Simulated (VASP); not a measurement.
## SmF: relaxation of cell and atoms with PBE

The system is SmF.

```
Sm F
1.0
     1.55348   -3.49587    0.00000
     1.55348    3.49587    0.00000
     0.00000    0.00000    3.89870
Sm F
1 1
Cartesian
  0.0000 0.0000 1.9494
  1.5535 0.0000 0.0000
```

```
Program                : VASP 6.6.1
Task                   : relaxation of cell and atoms
Functional             : PBE
Potentials or basis    : VASP PAW PBE potentials, release 64 (Sm_3, F), 4f in core
Cutoff                 : 600 eV
k mesh                 : 20 × 20 × 14
Occupations            : gaussian, width 0.1 eV
Spin                   : no spin polarisation
Dipole correction      : no
Further INCAR settings : ALGO = Normal; EDIFF = 1e-07; IBRION = 2; EDIFFG = -0.01; NSW = 100; ISIF = 3
```

* Relaxed volume: 21.26 Å³/atom
* Relaxed cell: a = 3.830 Å, b = 3.830 Å, c = 3.933 Å, α = 90.00°, β = 90.00°, γ = 132.51°
* Space group after relaxing (to 0.1 Å): Cmmm (No. 65)
* Energy gained by relaxing: 1.0 meV/atom
* Ionic steps: 5
* Pressure after relaxing: 0.0 GPa
* Band gap on the k mesh: zero (bands 9 and 10 overlap by 1.69 eV)

Step by step:
| step | energy change (eV) | largest force (eV/Å) | pressure (GPa) | volume (Å³) |
| --- | --- | --- | --- | --- |
| 1 | 0.0000 | 0.0000 | 0.22 | 42.35 |
| 2 | -0.0018 | 0.0000 | -0.03 | 42.52 |
| 3 | -0.0020 | 0.0000 | -0.11 | 42.58 |
| 4 | -0.0020 | 0.0000 | 0.06 | 42.50 |
| 5 | -0.0020 | 0.0000 | 0.02 | 42.52 |

Final structure:
```
CELL_PARAMETERS angstrom
1.54219 -3.50535 0.00000
1.54219 3.50535 0.00000
0.00000 0.00000 3.93265
ATOMIC_POSITIONS crystal
Sm 0.00000 0.00000 0.50000
F 0.50000 0.50000 0.00000
```

Levels at points of the mesh, in eV from the Fermi level:
```csv
k point,band 6,band 7,band 8,band 9,band 10,band 11,band 12,band 13
"(0.00, 0.00, 0.00)",-7.32,-7.06,-6.97,-2.97,-1.04,1.47,3.31,3.68
"(0.50, 0.00, 0.00)",-8.71,-8.64,-7.27,-1.02,2.89,3.33,3.72,4.34
"(0.50, 0.50, 0.00)",-7.48,-7.30,-7.09,-1.51,0.81,1.71,1.93,4.46
"(0.00, 0.00, 0.50)",-8.45,-7.53,-7.14,-1.97,0.34,1.91,3.08,3.90
"(0.50, 0.00, 0.50)",-7.59,-7.28,-7.05,-1.38,0.61,2.28,4.06,5.24
"(0.50, 0.50, 0.50)",-8.39,-7.84,-7.57,-0.35,0.32,2.46,5.26,5.72
```

Run time: 22 min on 1 thread of Intel(R) Xeon(R) 6975P-C (Granite Rapids) (shared host), peak memory 0.73 GiB.

Caveat: spin-orbit coupling is left out, which moves the levels of the heavy elements; the 4f electrons are frozen in the core, so they carry no moment and show no levels; the run has no spin polarisation. Spin polarisation is off, so any magnetic state and its effect on volume and gap are missing.
